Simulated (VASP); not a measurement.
# Ga2SbP (P-4m2) in VASP: settings compared, part 2 of 2

VASP 6.6.1. The steps go on from the part before.

## 3. Single point, PBE (26.68 Å³/atom)

This run uses another cell than the first one, of 26.68 Å³/atom.

Contents of INCAR:

```
SYSTEM = Ga2SbP
PREC     = Accurate       ! precision mode
ENCUT    = 520            ! plane-wave cutoff, eV
EDIFF    = 1E-6           ! SCF threshold, eV
ISMEAR   = -1             ! smearing method
SIGMA    = 0.02           ! smearing width, eV
LREAL    = .False.        ! projectors in reciprocal space
LASPH    = .True.         ! aspherical terms in the spheres
NELM     = 100            ! most SCF steps
ALGO     = Normal         ! electronic algorithm
ISIF     = 2              ! what is computed and relaxed
LWAVE    = .False.        ! write WAVECAR
LCHARG   = .False.        ! write CHGCAR
GGA      = PE             ! functional
NBANDS   = 26             ! bands
```

Contents of KPOINTS:

```
regular mesh
0
Gamma
  6 6 4
  0 0 0
```

Contents of POSCAR:

```
Ga2SbP
1.0
    4.2210833570      0.0000000000      0.0000000000
    0.0000000000      4.2210833570      0.0000000000
    0.0000000000      0.0000000000      5.9891749364
P Ga Sb
1 2 1
Direct
    0.0000000000      0.0000000000      0.0000000000
    0.0000000000      0.5000000000      0.7764199684
    0.5000000000      0.0000000000      0.2235800316
    0.5000000000      0.5000000000      0.5000000000
```

Potentials or basis: VASP PAW PBE potentials, release 64 (P, Ga_d, Sb).

On the command line:

```console
cat potpaw_PBE.64/P/POTCAR potpaw_PBE.64/Ga_d/POTCAR potpaw_PBE.64/Sb/POTCAR > POTCAR
mpirun -np 1 vasp_std > vasp.out
```

Run time: 28 s. Hardware: 1 thread of Intel Xeon 6975P-C (Granite Rapids), shared host; peak memory 0.26 GiB.

The run converged. Its results:

```yaml
Free_energy: -16.1295 eV
Pressure: -2.8 GPa
Largest_force: 0.054 eV/Å
Band_gap_on_the_k_mesh: zero (filled and empty bands touch)
```

Forces on the atoms (eV/Å):
```
P    0.000  0.000  0.000
Ga   0.000  0.000 -0.054
Ga   0.000  0.000  0.054
Sb   0.000  0.000  0.000
```

Levels at points of the mesh, in eV from the Fermi level:
```tsv
k point	band 16	band 17	band 18	band 19	band 20	band 21
(0.00, 0.00, 0.00)	-0.33	-0.24	0.00	0.00	1.04	1.68
(0.50, 0.00, 0.00)	-3.02	-1.94	-0.57	1.49	2.79	4.28
(0.50, 0.50, 0.00)	-2.50	-2.50	-2.20	1.06	1.19	1.19
(0.00, 0.00, 0.50)	-2.29	-1.00	-1.00	1.02	1.75	2.53
(0.50, 0.00, 0.50)	-1.26	-1.16	-0.45	0.11	0.89	3.69
(0.50, 0.50, 0.50)	-3.22	-3.11	-2.99	3.51	3.51	4.11
```

Caveat: semilocal functionals underestimate gaps, and a narrow one can read as zero; spin-orbit coupling is left out, which moves the levels of the heavy elements.

## 4. Single point, r2SCAN (22.84 Å³/atom)

This run uses another cell than the first one, of 22.84 Å³/atom.

Contents of POSCAR:

```
Ga2SbP
1.0
    4.0090755357      0.0000000000      0.0000000000
    0.0000000000      4.0090755357      0.0000000000
    0.0000000000      0.0000000000      5.6850207134
P Ga Sb
1 2 1
Direct
    0.0000000000      0.0000000000      0.0000000000
    0.0000000000      0.5000000000      0.7759653733
    0.5000000000      0.0000000000      0.2240346267
    0.5000000000      0.5000000000      0.5000000000
```

Contents of INCAR.step1:

```
ALGO = Normal ; EDIFF = 1E-4
ENCUT = 520 ; GGA = PE
ISMEAR = -1 ; LASPH = True
LCHARG = False ; LREAL = False
LWAVE = True ; NBANDS = 26
NELM = 80 ; PREC = Accurate
SIGMA = 0.02
```

Contents of INCAR.step2:

```
ALGO = Normal ; EDIFF = 1E-7
ENCUT = 520 ; ISIF = 2
ISMEAR = -1 ; ISTART = 1
LASPH = True ; LCHARG = True
LELF = True ; LMIXTAU = True
LREAL = False ; LVHAR = True
LWAVE = False ; METAGGA = R2SCAN
NBANDS = 26 ; NELM = 80
PREC = Accurate ; SIGMA = 0.02
```

Contents of KPOINTS:

```
k-points
0
Gamma
  6 6 4
```

On the command line:

```console
cat potpaw_PBE.64/P/POTCAR potpaw_PBE.64/Ga_d/POTCAR potpaw_PBE.64/Sb/POTCAR > POTCAR
cp INCAR.step1 INCAR
mpirun -np 1 vasp_std > vasp.out
cp INCAR.step2 INCAR
mpirun -np 1 vasp_std > vasp.out
```

Wall time 99 s (1 thread of Intel Xeon 6975P-C (Granite Rapids), shared host); peak memory 0.23 GiB.

It converged, with:

```yaml
Free_energy: -58.6503 eV
Pressure: 4.8 GPa
Largest_force: 0.132 eV/Å
Band_gap_on_the_k_mesh: 0.64 eV
```

Forces on the atoms (eV/Å):
```
P    0.000  0.000  0.000
Ga   0.000  0.000  0.132
Ga   0.000  0.000 -0.132
Sb   0.000  0.000  0.000
```

Stress tensor (GPa, compression positive):
```
4.80 0.00 0.00
0.00 4.80 0.00
0.00 0.00 4.92
```

Levels at points of the mesh, in eV from the valence-band top:
| k point | band 14 | band 15 | band 16 | band 17 | band 18 | band 19 | band 20 | band 21 | band 22 | band 23 |
| --- | --- | --- | --- | --- | --- | --- | --- | --- | --- | --- |
| (0.00, 0.00, 0.00) | -3.40 | -3.40 | -0.27 | 0.00 | 0.00 | 0.64 | 1.11 | 2.32 | 3.34 | 3.34 |
| (0.50, 0.00, 0.00) | -6.02 | -3.96 | -3.83 | -2.42 | -0.78 | 1.96 | 3.48 | 4.97 | 5.20 | 5.35 |
| (0.50, 0.50, 0.00) | -7.56 | -3.51 | -3.18 | -3.18 | -2.82 | 1.00 | 1.29 | 1.29 | 1.65 | 9.32 |
| (0.00, 0.00, 0.50) | -4.02 | -2.88 | -2.88 | -1.35 | -1.35 | 1.16 | 1.75 | 3.23 | 4.04 | 6.28 |
| (0.50, 0.00, 0.50) | -7.07 | -2.38 | -1.60 | -1.45 | -0.61 | 0.69 | 1.72 | 3.90 | 4.09 | 4.46 |
| (0.50, 0.50, 0.50) | -7.37 | -4.09 | -4.09 | -3.97 | -3.86 | 4.40 | 4.48 | 4.48 | 4.84 | 5.41 |

Caveat: the cell stands under pressure; semilocal functionals underestimate gaps, and a narrow one can read as zero; the PAW data sets were made with another functional, which shifts forces and pressure a little; spin-orbit coupling is left out, which moves the levels of the heavy elements. A k mesh can miss the band edges.

## 5. Single point, r2SCAN (23.57 Å³/atom)

This run uses another cell than the first one, of 23.57 Å³/atom.

Contents of POSCAR:

```
Ga2SbP
1.0
    4.0512794322      0.0000000000      0.0000000000
    0.0000000000      4.0512794322      0.0000000000
    0.0000000000      0.0000000000      5.7448674346
P Ga Sb
1 2 1
Direct
    0.0000000000      0.0000000000      0.0000000000
    0.0000000000      0.5000000000      0.7759653733
    0.5000000000      0.0000000000      0.2240346267
    0.5000000000      0.5000000000      0.5000000000
```

Contents of INCAR.step1:

```
SYSTEM = Ga2SbP
PREC = Accurate
ENCUT = 520
ISMEAR = -1
SIGMA = 0.02
LREAL = .FALSE.
LASPH = .TRUE.
NELM = 80
NBANDS = 26
GGA = PE
ALGO = Normal
EDIFF = 1E-4
LWAVE = .TRUE.
LCHARG = .FALSE.
```

Contents of INCAR.step2:

```
SYSTEM = Ga2SbP
PREC = Accurate
ENCUT = 520
EDIFF = 1E-6
ISMEAR = -1
SIGMA = 0.02
LREAL = .FALSE.
LASPH = .TRUE.
NELM = 80
ALGO = Normal
ISIF = 2
LWAVE = .FALSE.
LCHARG = .TRUE.
METAGGA = R2SCAN
LMIXTAU = .TRUE.
LELF = .TRUE.
LVHAR = .TRUE.
NBANDS = 26
ISTART = 1
```

Contents of KPOINTS:

```
Automatic mesh
0
G
  6 6 4
  0 0 0
```

On the command line:

```console
cat potpaw_PBE.64/P/POTCAR potpaw_PBE.64/Ga_d/POTCAR potpaw_PBE.64/Sb/POTCAR > POTCAR
cp INCAR.step1 INCAR
mpirun -np 1 vasp_std > vasp.out
cp INCAR.step2 INCAR
mpirun -np 1 vasp_std > vasp.out
```

It took 99 s on 1 thread of Intel Xeon 6975P-C (Granite Rapids), shared host; peak memory 0.25 GiB.

It converged, with:

| Quantity | Value |
| --- | --- |
| Free energy | -58.7140 eV |
| Pressure | 2.3 GPa |
| Largest force | 0.062 eV/Å |
| Band gap on the k mesh | 0.57 eV |

Forces in eV/Å, atoms in the order of the input:
```
P    0.000  0.000  0.000
Ga   0.000  0.000  0.062
Ga   0.000  0.000 -0.062
Sb   0.000  0.000  0.000
```

Levels at points of the mesh, in eV from the valence-band top:
```tsv
k point	band 16	band 17	band 18	band 19	band 20	band 21
(0.00, 0.00, 0.00)	-0.27	0.00	0.00	0.57	1.15	2.19
(0.50, 0.00, 0.00)	-3.68	-2.34	-0.74	1.93	3.43	4.90
(0.50, 0.50, 0.00)	-3.06	-3.06	-2.71	1.06	1.33	1.33
(0.00, 0.00, 0.50)	-2.78	-1.28	-1.28	1.19	1.80	3.17
(0.50, 0.00, 0.50)	-1.54	-1.40	-0.58	0.62	1.62	3.92
(0.50, 0.50, 0.50)	-3.93	-3.81	-3.69	4.36	4.36	4.41
```

Caveat: semilocal functionals underestimate gaps, and a narrow one can read as zero; the PAW data sets were made with another functional, which shifts forces and pressure a little; spin-orbit coupling is left out, which moves the levels of the heavy elements.

## 6. Single point, r2SCAN

This run uses another cell than the first one, of 24.30 Å³/atom.

Contents of POSCAR:

```
Ga2SbP
1.0
    4.0926218737      0.0000000000      0.0000000000
    0.0000000000      4.0926218737      0.0000000000
    0.0000000000      0.0000000000      5.8034925800
P Ga Sb
1 2 1
Direct
    0.0000000000      0.0000000000      0.0000000000
    0.0000000000      0.5000000000      0.7759653733
    0.5000000000      0.0000000000      0.2240346267
    0.5000000000      0.5000000000      0.5000000000
```

Contents of INCAR.step1:

```
PREC = Accurate
ENCUT = 520
ISMEAR = -1
SIGMA = 0.02
LREAL = False
LASPH = True
NELM = 60
NBANDS = 26
GGA = PE
ALGO = Normal
EDIFF = 1E-4
LWAVE = True
LCHARG = False
```

Contents of INCAR.step2:

```
PREC = Accurate
ENCUT = 520
EDIFF = 1E-6
ISMEAR = -1
SIGMA = 0.02
LREAL = False
LASPH = True
NELM = 60
ALGO = Normal
ISIF = 2
LWAVE = False
LCHARG = False
METAGGA = R2SCAN
LMIXTAU = True
NBANDS = 26
ISTART = 1
```

Contents of KPOINTS:

```
Automatic mesh
0
Gamma
  6 6 4
```

Potentials or basis: VASP PAW PBE potentials, release 64 (P, Ga_d, Sb).

On the command line:

```console
cat potpaw_PBE.64/P/POTCAR potpaw_PBE.64/Ga_d/POTCAR potpaw_PBE.64/Sb/POTCAR > POTCAR
cp INCAR.step1 INCAR
mpirun -np 1 vasp_std > vasp.out
cp INCAR.step2 INCAR
mpirun -np 1 vasp_std > vasp.out
```

It took 98 s on 1 thread of Intel Xeon 6975P-C (Granite Rapids), shared host; peak memory 0.25 GiB.

It converged, with:

```yaml
Free_energy: -58.7344 eV
Pressure: 0.1 GPa
Largest_force: 0.014 eV/Å
Band_gap_on_the_k_mesh: 0.47 eV
```

Forces in eV/Å, atoms in the order of the input:
```
P    0.000  0.000  0.000
Ga   0.000  0.000  0.014
Ga   0.000  0.000 -0.014
Sb   0.000  0.000  0.000
```

Levels at points of the mesh, in eV from the valence-band top:
```csv
k point,band 16,band 17,band 18,band 19,band 20,band 21
"(0.00, 0.00, 0.00)",-0.26,0.00,0.00,0.47,1.19,2.09
"(0.50, 0.00, 0.00)",-3.53,-2.26,-0.70,1.90,3.37,4.83
"(0.50, 0.50, 0.00)",-2.94,-2.94,-2.61,1.12,1.36,1.36
"(0.00, 0.00, 0.50)",-2.68,-1.22,-1.22,1.21,1.85,3.11
"(0.50, 0.00, 0.50)",-1.48,-1.35,-0.55,0.56,1.52,3.95
"(0.50, 0.50, 0.50)",-3.77,-3.66,-3.54,4.24,4.24,4.41
```

Caveat: semilocal functionals underestimate gaps, and a narrow one can read as zero; the PAW data sets were made with another functional, which shifts forces and pressure a little; spin-orbit coupling is left out, which moves the levels of the heavy elements. A k mesh can miss the band edges.

## 7. Overview

```tsv
level	cell	gap on the mesh (eV)	pressure (GPa)	largest force (eV/Å)
PBE	a = 4.181, b = 4.181, c = 5.932 Å, 4 atoms, atomic positions A	none	-1.5	0.02
PBE	a = 4.221, b = 4.221, c = 5.989 Å, 4 atoms, atomic positions A	none	-2.8	0.05
r2SCAN	a = 4.009, b = 4.009, c = 5.685 Å, 4 atoms, atomic positions B	0.64	4.8	0.13
r2SCAN	a = 4.051, b = 4.051, c = 5.745 Å, 4 atoms, atomic positions B	0.57	2.3	0.06
r2SCAN	a = 4.093, b = 4.093, c = 5.803 Å, 4 atoms, atomic positions B	0.47	0.1	0.01
```

Alike in all rows: task single point; potentials or basis VASP PAW PBE potentials, release 64 (P, Ga_d, Sb); no spin polarisation; k mesh 6 × 6 × 4; cutoff (eV) 520; smearing fermi-dirac 0.02 eV.

Caveats: semilocal functionals underestimate gaps, and a narrow one can read as zero; spin-orbit coupling is left out, which moves the levels of the heavy elements; the PAW data sets were made with another functional, which shifts forces and pressure a little (at least some runs); the cell stands under pressure (at least some runs).

Total energies depend on the potentials used, so only differences within one code and one set of settings carry meaning.
